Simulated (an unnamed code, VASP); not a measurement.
ZnIF: VASP beside the unnamed code

INCAR

```
PREC     = Accurate       # precision mode
ENCUT    = 520            # plane-wave cutoff, eV
EDIFF    = 1E-6           # SCF threshold, eV
ISMEAR   = 0              # smearing method
SIGMA    = 0.01           # smearing width, eV
LREAL    = False          # projectors in reciprocal space
LASPH    = True           # aspherical terms in the spheres
NELM     = 100            # most SCF steps
ALGO     = Normal         # electronic algorithm
ISIF     = 2              # what is computed and relaxed
LWAVE    = False          # write WAVECAR
LCHARG   = False          # write CHGCAR
LDIPOL   = True         
IDIPOL   = 3            
DIPOL    = 0.5 0.5 0.308
GGA      = CA             # functional
NBANDS   = 20             # bands
```

Contents of KPOINTS:

```
regular mesh
0
Gamma
  12 12 1
```

POSCAR

```
ZnIF
1.0
    3.6172055537      0.0000000000      0.0000000000
   -1.8086027768      3.1325919002      0.0000000000
    0.0000000000      0.0000000000     29.2390839184
Zn F I
1 1 1
Direct
    0.3333333333      0.6666666667      0.3177056327
    0.6666666667      0.3333333333      0.3515667074
    0.6666666667      0.3333333333      0.2541492033
```

Input for the unnamed code:

```yaml
crystal:
  lattice:
    - [3.6172055537, 0.0, 0.0]
    - [-1.8086027768, 3.1325919002, 0.0]
    - [0.0, 0.0, 29.2390839184]
  atoms:
    - { symbol: Zn, position: [0.3333333333, 0.6666666667, 0.3177056327] }
    - { symbol: F, position: [0.6666666667, 0.3333333333, 0.3515667074] }
    - { symbol: I, position: [0.6666666667, 0.3333333333, 0.2541492033] }
  periodic: [true, true, false]
kpoints:
  mp_grid: { grid: [12, 12, 1] }
  band_path:
    path: [[0.0, 0.0, 0.0], [0.5, 0.0, 0.0], [0.3333333333, 0.3333333333, 0.0]]
    npoints: 1
hamiltonian:
  xc: lda
scf:
  occupations: { method: fixed }
  n_extra_bands: 4
output:
  forces: true
  stress: true
  eigenvalues: true
```

Alike in both runs: task single point; functional LDA; k mesh 12 × 12 × 1; no spin polarisation.

|  | VASP | unnamed code |
| --- | --- | --- |
| version | VASP 6.6.1 | unnamed code |
| potentials or method | VASP PAW LDA potentials, release 64 (Zn, F, I) | plane waves, PAW |
| plane-wave cutoff (eV) | 520 | 420 |
| occupations | gaussian, width 0.01 eV | fixed |
| valence electrons in the cell | 26 | 36 |

|  | VASP | unnamed code | unnamed code less VASP |
| --- | --- | --- | --- |
| gap on the k mesh at the Fermi level (eV) | 0.08 | 0.10 | +0.014 |
| rms of the force components (eV/Å) | 0.165 | 0.175 | +0.0102 |

LDA's correlation is that of Perdew and Zunger in VASP and of Perdew and Wang (1992) in the unnamed code. Atom by atom the forces differ by 0.010 eV/Å (rms over components). VASP's potentials hold 26 valence electrons a cell and the unnamed code's 36, so a difference there can come from the potentials and not from the codes.

Neither program's run includes spin-orbit coupling.

Cost of the runs:

|  | VASP | unnamed code |
| --- | --- | --- |
| wall time | not given | 4.8 s |
| run on | 1 core | 4 threads |
| processor | virtual AMD Turin | Arm Neoverse V2 |
| launch command | `mpirun -np 1 vasp_std > vasp.out` | `dft run input.yaml --threads 4 --pin off --max-ram 5529MiB --backend cpu --events-out ev --progress --plain --runs-dir out` |

Each time is that of a single run on a host shared with other jobs, which can slow it. A run may also have computed things that aren't shown. The unnamed code was a development build. These times show the scale of the cost.
